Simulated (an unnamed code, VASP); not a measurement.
# One calculation of PbSe, two programs

```
CELL_PARAMETERS angstrom
0.00000 3.10891 3.10891
3.10891 0.00000 3.10891
3.10891 3.10891 0.00000
ATOMIC_POSITIONS crystal
Pb 0.00000 0.00000 0.00000
Se 0.50000 0.50000 0.50000
```

Alike in both runs: functional PBE; k mesh 10 × 10 × 10; occupations gaussian, width 0.01 eV; no spin polarisation.

The unnamed code relaxed the structure, and its values are those at the end. VASP's run is a single point on that final structure, the one shown.

|  | VASP | unnamed code |
| --- | --- | --- |
| version | VASP 6.6.1 | unnamed code |
| potentials or method | VASP PAW PBE potentials, release 64 (Pb_d, Se) | scalar-relativistic, plane waves, PAW |
| plane-wave cutoff (eV) | 500 | 600 |
| valence electrons in the cell | 20 | 30 |

|  | VASP | unnamed code | unnamed code less VASP |
| --- | --- | --- | --- |
| gap on the k mesh at the Fermi level (eV) | 0.44 | 0.43 | -0.005 |
| least direct gap on the mesh (eV) | 0.44 | 0.43 | -0.005 |
| pressure (GPa) | 0.0 | 0.0 | +0.02 |

The functional is the same, so the differences come from potentials, cutoffs and numerics. VASP's potentials hold 20 valence electrons a cell and the unnamed code's 30, so a difference there can come from the potentials and not from the codes.

Neither program's run includes spin-orbit coupling.

Cost of the runs:

|  | unnamed code | VASP |
| --- | --- | --- |
| wall time | 11 s | not given |
| run on | 1 thread | 1 core |
| processor | Intel Xeon 6975P-C (Granite Rapids) | Intel Xeon (Emerald Rapids) |
| launch command | `dft run input.yaml --threads 1 --pin off --max-ram 3072MiB --backend cpu --events-out ev --progress --plain --runs-dir out` | `mpirun -np 1 vasp_std > vasp.out` |

Each time is that of a single run on a shared host, so it is rough. The unnamed code's time covers its whole relaxation, of 5 steps. The unnamed code was a development build. These times show the scale of the cost.
